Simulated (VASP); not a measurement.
# GaSe5 (P-62m) in VASP: further runs, part 2 of 2

VASP 6.6.1.

**3. Single point, PBE**

File INCAR:

```
PREC = Accurate
ENCUT = 520
EDIFF = 1E-6
ISMEAR = 0
SIGMA = 0.1
LREAL = False
LASPH = True
NELM = 100
ALGO = Normal
ISIF = 2
LWAVE = False
LCHARG = False
GGA = PE
NBANDS = 30
```

File KPOINTS:

```
Automatic mesh
0
Gamma
  3 3 6
```

File POSCAR:

```
GaSe5
1.0
    6.4525163532      0.0000000000      0.0000000000
   -3.2262581766      5.5880430802      0.0000000000
    0.0000000000      0.0000000000      3.6937719385
Ga Se
1 5
Direct
    0.0000000000      0.0000000000      0.5000000000
    0.6724386964      0.0000000000      0.0000000000
    0.0000000000      0.6724386964      0.0000000000
    0.3275613036      0.3275613036      0.0000000000
    0.3333333333      0.6666666667      0.5000000000
    0.6666666667      0.3333333333      0.5000000000
```

Potentials or basis: VASP PAW PBE potentials, release 64 (Ga_d, Se).

Run with:

```sh
$ cat potpaw_PBE.64/Ga_d/POTCAR potpaw_PBE.64/Se/POTCAR > POTCAR
$ mpirun -np 1 vasp_std > vasp.out
```

OUTCAR:

```text
PREC = Accurate
   ENCUT = 520
   EDIFF = 1E-6
   ISMEAR = 0
   LREAL = False
   LASPH = True
   NELM = 100
   ISIF = 2
   GGA = PE

 ion  position               nearest neighbor table
   1  0.000  0.000  0.500-   3 2.81   4 2.81   3 2.81   4 2.81   2 2.81   2 2.81
   2  0.672  0.000  0.000-   1 2.81   1 2.81
   3  0.000  0.672  0.000-   1 2.81   1 2.81
   4  0.328  0.328  0.000-   1 2.81   1 2.81
   5  0.333  0.667  0.500-
   6  0.667  0.333  0.500-

  LATTYP: Found a hexagonal cell.
 ALAT       =     6.4525163532
 C/A-ratio  =     0.5724544869

  Lattice vectors:

 A1 = (   6.4525163532,   0.0000000000,   0.0000000000)
 A2 = (  -3.2262581766,   5.5880430802,   0.0000000000)
 A3 = (   0.0000000000,   0.0000000000,   3.6937719385)

Analysis of symmetry for initial positions (statically):
=====================================================================
 Subroutine PRICEL returns:
 Original cell was already a primitive cell.

 Routine SETGRP: Setting up the symmetry group for a
 hexagonal supercell.

 Subroutine GETGRP returns: Found 12 space group operations
 (whereof 12 operations were pure point group operations)
 out of a pool of 24 trial point group operations.

The static configuration has the point symmetry D_3h.

Analysis of symmetry for dynamics (positions and initial velocities):
=====================================================================
 Subroutine PRICEL returns:
 Original cell was already a primitive cell.

 Routine SETGRP: Setting up the symmetry group for a
 hexagonal supercell.

 Subroutine GETGRP returns: Found 12 space group operations
 (whereof 12 operations were pure point group operations)
 out of a pool of 24 trial point group operations.

The dynamic configuration has the point symmetry D_3h.

 Subroutine INISYM returns: Found 12 space group operations
 (whereof 12 operations are pure point group operations),
 and found     1 'primitive' translations

----------------------------------------------------------------------------------------

                                     Primitive cell

  volume of cell :     133.1861

  direct lattice vectors                    reciprocal lattice vectors
     6.452516353  0.000000000  0.000000000     0.154978298  0.089476762  0.000000000
    -3.226258177  5.588043080  0.000000000     0.000000000  0.178953524  0.000000000
     0.000000000  0.000000000  3.693771938     0.000000000  0.000000000  0.270725972

  length of vectors
     6.452516353  6.452516353  3.693771938     0.178953524  0.178953524  0.270725972

  position of ions in fractional coordinates (direct lattice)
     0.000000000  0.000000000  0.500000000
     0.672438696  0.000000000  0.000000000
     0.000000000  0.672438696  0.000000000
     0.327561304  0.327561304  0.000000000
     0.333333333  0.666666667  0.500000000
     0.666666667  0.333333333  0.500000000

  ion indices of the primitive-cell ions
   primitive index   ion index
                 1           1
                 2           2
                 3           3
                 4           4
                 5           5
                 6           6

----------------------------------------------------------------------------------------

 KPOINTS: Automatic mesh

Automatic generation of k-mesh.
 Grid dimensions read from file:
 generate k-points for:    3    3    6

 Generating k-lattice:

  Cartesian coordinates                     Fractional coordinates (reciprocal lattice)
     0.051659433  0.029825587  0.000000000     0.333333333  0.000000000  0.000000000
     0.000000000  0.059651175  0.000000000     0.000000000  0.333333333  0.000000000
     0.000000000  0.000000000  0.045120995     0.000000000  0.000000000  0.166666667

  Length of vectors
     0.059651175  0.059651175  0.045120995

  Shift w.r.t. Gamma in fractional coordinates (k-lattice)
     0.000000000  0.000000000  0.000000000

 Subroutine IBZKPT returns following result:
 ===========================================

 Found     12 irreducible k-points:

 Following reciprocal coordinates:
            Coordinates               Weight
  0.000000  0.000000  0.000000      1.000000
  0.333333  0.000000  0.000000      6.000000
  0.333333  0.333333  0.000000      2.000000
  0.000000  0.000000  0.166667      2.000000
  0.333333  0.000000  0.166667     12.000000
  0.333333  0.333333  0.166667      4.000000
  0.000000  0.000000  0.333333      2.000000
  0.333333  0.000000  0.333333     12.000000
  0.333333  0.333333  0.333333      4.000000
  0.000000  0.000000  0.500000      1.000000
  0.333333  0.000000  0.500000      6.000000
  0.333333  0.333333  0.500000      2.000000
   k-points           NKPTS =     12   k-points in BZ     NKDIM =     12   number of bands    NBANDS=     30
   number of dos      NEDOS =    301   number of ions     NIONS =      6
   total plane-waves  NPLWV =  64512
   dimension x,y,z NGX =    48 NGY =   48 NGZ =   28
   dimension x,y,z NGXF=    96 NGYF=   96 NGZF=   56
   ions per type =               1   5
   NGX,Y,Z   is equivalent  to a cutoff of  12.37, 12.37, 12.60 a.u.
   NGXF,Y,Z  is equivalent  to a cutoff of  24.73, 24.73, 25.20 a.u.
 SYSTEM =  unknown system
   PREC   = accura    normal or accurate (medium, high low for compatibility)
   ISTART =      0    job   : 0-new  1-cont  2-samecut
   ICHARG =      2    charge: 1-file 2-atom 10-const
   ISPIN  =      1    spin polarized calculation?
   LNONCOLLINEAR =      F non collinear calculations
   LSORBIT =      F    spin-orbit coupling
   LASPH  =      T    aspherical Exc in radial PAW
   ENCUT  =  520.0 eV  38.22 Ry    6.18 a.u.  12.00 12.00  6.87*2*pi/ulx,y,z
   NELM   =    100;   NELMIN=  2; NELMDL= -5     # of ELM steps
   EDIFF  = 0.1E-05   stopping-criterion for ELM
   LREAL  =      F    real-space projection
[... 7 lines left out ...]
   TEBEG  =    0.0;   TEEND  =   0.0 temperature during run
   PSTRESS=    0.0 pullay stress
   NELECT =      43.0000    total number of electrons
   NUPDOWN=      -1.0000    fix difference up-down
   EMIN   =  10.00;   EMAX   =-10.00  energy-range for DOS
   EFERMI =   0.00;   METHOD = LEGACY
   ISMEAR =     0;   SIGMA  =   0.10  broadening in eV -4-tet -1-fermi 0-gaus
   EFERMI_NEDOS =   21; number of points for ismear=-14 and -15
   IALGO  =     38    algorithm
   IMIX   =      4    mixing-type and parameters
     AMIX     =   0.40;   BMIX     =  1.00
     AMIX_MAG =   1.60;   BMIX_MAG =  1.00
  volume/ion in A,a.u.               =      22.20       149.80
  Fermi-wavevector in a.u.,A,eV,Ry     =   1.123082  2.122317 17.161197  1.261312
  Thomas-Fermi vector in A             =   2.259746
   LORBIT       =      0    0 simple, 1 ext, 2 COOP (PROOUT), +10 PAW based schemes
   GGA     = PE    functional components
   LHFCALC =     F    Hartree Fock is set to
   AEXX    =    0.0000 exact exchange contribution
   IVDW    =     0    specifies the selected vdW correction
   LEPSILON=     F    determine dielectric tensor
   LRPA    =     F    only Hartree local field effects (RPA)
 non-spin polarized calculation
 Gauss-broadening in eV      SIGMA  =   0.10
  energy-cutoff  :      520.00
  volume of cell :      133.19
 maximum number of plane-waves:      3600
 NGX is ok and might be reduce to    48
   NGX = 23   NGY = 23   NGZ = 13

 number of electron      42.9999978 magnetization

 Free energy of the ion-electron system (eV)
  ---------------------------------------------------
  ext. energy  EPLUGINS =         0.00000000
  ---------------------------------------------------
  free energy    TOTEN  =       -19.28542325 eV

  energy without entropy =      -19.26870354  energy(sigma->0) =      -19.27706340

 E-fermi :   4.5963     XC(G=0): -10.0334

 val. band max:        4.5871422940   @ k =   0.3333   0.3333   0.3333
 cond. band min:       4.6187826563   @ k =   0.3333   0.3333   0.3333
 fundamental gap:      0.0316403623
 Fermi energy:         4.5962621662

 k-point     1 :       0.0000    0.0000    0.0000
  band No.  band energies     occupation
      1     -11.0225      2.00000
      2     -10.2574      2.00000
      3     -10.2574      2.00000
      4     -10.2274      2.00000
      5     -10.2149      2.00000
      6     -10.2149      2.00000
[... 385 lines left out ...]
     29       8.6426      0.00000
     30      12.8930      0.00000

------------------------ aborting loop because EDIFF is reached ----------------------------------------

  FORCE on cell =-STRESS in cart. coord.  units (eV):
  Direction    XX          YY          ZZ          XY          YZ          ZX
  --------------------------------------------------------------------------------------
  -------------------------------------------------------------------------------------
  Total       -0.0455361     -0.0455361      0.0774352      0.0000000      0.0000000      0.0000000
  in kB       -0.5477814     -0.5477814      0.9315151      0.0000000      0.0000000      0.0000000
  external PRESSURE =      -0.0546826 kB  Pullay stress =       0.0000000 kB

 VOLUME and BASIS-vectors are now :
 -----------------------------------------------------------------------------
  energy-cutoff  :      520.00
  volume of cell :      133.19
      direct lattice vectors                 reciprocal lattice vectors
     6.452516353  0.000000000  0.000000000     0.154978298  0.089476762  0.000000000
    -3.226258177  5.588043080  0.000000000     0.000000000  0.178953524  0.000000000
     0.000000000  0.000000000  3.693771938     0.000000000  0.000000000  0.270725972

 POSITION                                       TOTAL-FORCE (eV/Angst)
 -----------------------------------------------------------------------------------
      0.00000      0.00000      1.84689        -0.000000      0.000000     -0.000000
      4.33892      0.00000      0.00000         0.004109      0.000000      0.000000
     -2.16946      3.75762      0.00000        -0.002055      0.003559     -0.000000
      1.05680      1.83043      0.00000        -0.002055     -0.003559      0.000000
     -0.00000      3.72536      1.84689        -0.000000      0.000000     -0.000000
      3.22626      1.86268      1.84689        -0.000000      0.000000     -0.000000
 -----------------------------------------------------------------------------------
    total drift:                               -0.000001     -0.000002      0.000000

  FREE ENERGIE OF THE ION-ELECTRON SYSTEM (eV)
  ---------------------------------------------------
  free  energy   TOTEN  =       -19.2854232500 eV

  energy  without entropy=      -19.2687035426  energy(sigma->0) =      -19.27706340
```

It took 52 s on 1 thread of Intel Xeon Platinum 8488C (Sapphire Rapids), shared host; peak memory 0.25 GiB.

Results:

```yaml
Free_energy: -19.2854 eV
Pressure: 0.0 GPa
Largest_force: 0.004 eV/Å
Band_gap_on_the_k_mesh: zero (an odd number of electrons rules out a gap without spin polarisation)
```

Forces on the atoms (eV/Å):
```
Ga   0.000  0.000  0.000
Se   0.004  0.000  0.000
Se  -0.002  0.004  0.000
Se  -0.002 -0.004  0.000
Se   0.000  0.000  0.000
Se   0.000  0.000  0.000
```

Stress tensor (GPa, compression positive):
```
-0.05  0.00  0.00
 0.00 -0.05  0.00
 0.00  0.00  0.09
```

Caveat: the k points lie up to 0.37 Å⁻¹ apart, too coarse for converged energies and pressures of a metal; an odd number of electrons without spin polarisation forces a metal; a magnetic or distorted state may lie lower.

**4. Single point, PBE**

This run uses another cell than the first one, of 30.73 Å³/atom.

File INCAR:

```
SYSTEM = GaSe5
ALGO = Normal
EDIFF = 1E-6
ENCUT = 520
GGA = PE
ISIF = 2
ISMEAR = 0
LASPH = .TRUE.
LCHARG = .FALSE.
LREAL = .FALSE.
LWAVE = .FALSE.
NBANDS = 30
NELM = 100
PREC = Accurate
SIGMA = 0.1
```

File KPOINTS:

```
k-points
0
G
  3 3 4
  0 0 0
```

File POSCAR:

```
GaSe5
1.0
    6.1770628200      0.0000000000      0.0000000000
   -3.0885314100      5.3494933200      0.0000000000
    0.0000000000      0.0000000000      5.5806532500
Ga Se
1 5
Direct
    0.0000000000      0.0000000000      0.5000000000
    0.6605330100      0.0000000000      0.0000000000
    0.0000000000      0.6605330100      0.0000000000
    0.3394669900      0.3394669900      0.0000000000
    0.3333333300      0.6666666700      0.5000000000
    0.6666666700      0.3333333300      0.5000000000
```

Run with:

```sh
$ cat potpaw_PBE.64/Ga_d/POTCAR potpaw_PBE.64/Se/POTCAR > POTCAR
$ mpirun -np 1 vasp_std > vasp.out
```

Run time: 67 s. Hardware: 1 thread of Intel Xeon Platinum 8488C (Sapphire Rapids), shared host; peak memory 0.31 GiB.

It converged, with:

- Free energy: -14.9983 eV
- Pressure: -9.0 GPa
- Largest force: 0.306 eV/Å
- Band gap on the k mesh: zero (an odd number of electrons rules out a gap without spin polarisation)

Forces on the atoms (eV/Å):
```
Ga   0.000  0.000  0.000
Se  -0.306  0.000  0.000
Se   0.153 -0.265  0.000
Se   0.153  0.265  0.000
Se   0.000  0.000  0.000
Se   0.000  0.000  0.000
```

Stress tensor (GPa, compression positive):
```
 -7.91   0.00   0.00
  0.00  -7.91   0.00
  0.00   0.00 -11.18
```

Levels at points of the mesh, in eV from the Fermi level:
| k point | band 18 | band 19 | band 20 | band 21 | band 22 | band 23 | band 24 | band 25 |
| --- | --- | --- | --- | --- | --- | --- | --- | --- |
| (0.00, 0.00, 0.00) | -1.39 | -0.97 | -0.97 | -0.97 | -0.41 | -0.41 | 0.69 | 0.93 |
| (0.00, 0.00, 0.50) | -1.37 | -1.37 | -0.89 | -0.84 | 0.72 | 0.82 | 0.82 | 0.93 |

Caveat: the k points lie up to 0.39 Å⁻¹ apart, too coarse for converged energies and pressures of a metal; an odd number of electrons without spin polarisation forces a metal; a magnetic or distorted state may lie lower.

**5. Summary**

```tsv
cell	k mesh	gap on the mesh (eV)	pressure (GPa)	largest force (eV/Å)
a = 6.501, b = 6.501, c = 3.639 Å, angles 90.0, 90.0, 120.0°, 6 atoms, atomic positions A	3 × 3 × 4	none	0.0	0.01
a = 6.453, b = 6.453, c = 3.694 Å, angles 90.0, 90.0, 120.0°, 6 atoms, atomic positions B	3 × 3 × 6	none	0.0	-
a = 6.177, b = 6.177, c = 5.581 Å, angles 90.0, 90.0, 120.0°, 6 atoms, atomic positions C	3 × 3 × 4	none	-9.0	0.31
```

Alike in all rows: task single point; level PBE; potentials or basis VASP PAW PBE potentials, release 64 (Ga_d, Se); no spin polarisation; cutoff (eV) 520; smearing gaussian 0.1 eV.

Caveats: all runs use coarse meshes; an odd number of electrons without spin polarisation forces a metal; a magnetic or distorted state may lie lower.

Absolute energies hang on the potentials; compare differences alone.

The gap in the log of VASP goes by the Fermi energy; the results here count the filled bands.